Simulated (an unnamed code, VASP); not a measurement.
## Co2Sn in VASP and in the unnamed code

Contents of INCAR:

```
  PREC = Accurate
  ENCUT = 600
  EDIFF = 1E-6
  ISMEAR = 0
  SIGMA = 0.1
  LREAL = False
  LASPH = True
  NELM = 200
  ALGO = Normal
  ISIF = 2
  LWAVE = False
  LCHARG = True
  ISPIN = 2
  MAGMOM = 3 3 3 3 0 0
  LORBIT = 11
  LMAXMIX = 4
  GGA = PE
  LELF = True
  LVHAR = True
  NBANDS = 45
  GGA_COMPAT = False
```

The input KPOINTS:

```
regular mesh
0
Gamma
  4 4 4
```

File POSCAR:

```
Co2Sn
1.0
    4.2913976200      0.0000000000      0.0000000000
    0.0000000000      4.2913976200      0.0000000000
    0.0000000000      0.0000000000      5.1461028900
Co Sn
4 2
Direct
    0.0000000000      0.5000000000      0.0000000000
    0.5000000000      0.0000000000      0.5000000000
    0.0000000000      0.0000000000      0.0000000000
    0.0000000000      0.0000000000      0.5000000000
    0.5000000000      0.5000000000      0.0000000000
    0.5000000000      0.5000000000      0.5000000000
```

Input for the unnamed code:

```yaml
crystal:
  lattice:
    - [4.29139762, 0.0, 0.0]
    - [0.0, 4.29139762, 0.0]
    - [0.0, 0.0, 5.14610289]
  atoms:
    - { symbol: Co, position: [0.0, 0.5, 0.0], spin: 3.0 }
    - { symbol: Co, position: [0.5, 0.0, 0.5], spin: 3.0 }
    - { symbol: Co, position: [0.0, 0.0, 0.0], spin: 3.0 }
    - { symbol: Co, position: [0.0, 0.0, 0.5], spin: 3.0 }
    - { symbol: Sn, position: [0.5, 0.5, 0.0] }
    - { symbol: Sn, position: [0.5, 0.5, 0.5] }
basis:
  ecutwfc: 420
kpoints:
  mp_grid: { grid: [4, 4, 4] }
hamiltonian:
  xc: pbe
scf:
  occupations: { method: gaussian, width: 0.1 }
  lower_state_search: "off"
output:
  forces: true
  stress: true
  eigenvalues: true
  populations: true
magnetization:
  spin_polarized: true
```

Alike in both runs: task single point; functional PBE; k mesh 4 × 4 × 4; occupations gaussian, width 0.1 eV; collinear spin.

|  | VASP | unnamed code |
| --- | --- | --- |
| version | VASP 6.6.1 | unnamed code |
| potentials or method | VASP PAW PBE potentials, release 64 (Co, Sn_d) | scalar-relativistic, plane waves, PAW |
| plane-wave cutoff (eV) | 600 | 420 |
| valence electrons in the cell | 64 | 96 |

The unnamed code gave:

```
gap on the k mesh at the Fermi level (eV)                     : none
net moment per atom (μB)                                      : 0.97
size of the moment on the site where the two differ most (μB) : 1.81
```

**Question.** What did VASP give for the same quantities?

**Answer.** gap on the k mesh at the Fermi level (eV): none; net moment per atom (μB): 0.96; size of the moment on the site where the two differ most (μB): 1.84.

Site moments also hang on the region over which each program counts them. A gap of «none» marks a metal or a gap that the smearing closes. VASP's potentials hold 64 valence electrons a cell and the unnamed code's 96, so a difference there can come from the potentials and not from the codes.

The k mesh is coarse, so the values compare programs but aren't converged.

Cost of the runs:

|  | VASP | unnamed code |
| --- | --- | --- |
| wall time | not given | 9.8 s |
| run on | 1 core | 4 threads |
| processor | virtual AMD Turin | Intel Xeon at 2.7 GHz |
| launch command | `mpirun -np 1 vasp_std > vasp.out` | `dft run input.yaml --threads 4 --pin off --max-ram 8192MiB --backend cpu --events-out ev --progress --plain --runs-dir out` |

Each run was timed once on a shared host, so it is rough. A run may also have computed things that aren't shown. The unnamed code was a development build. These times show the scale of the cost.
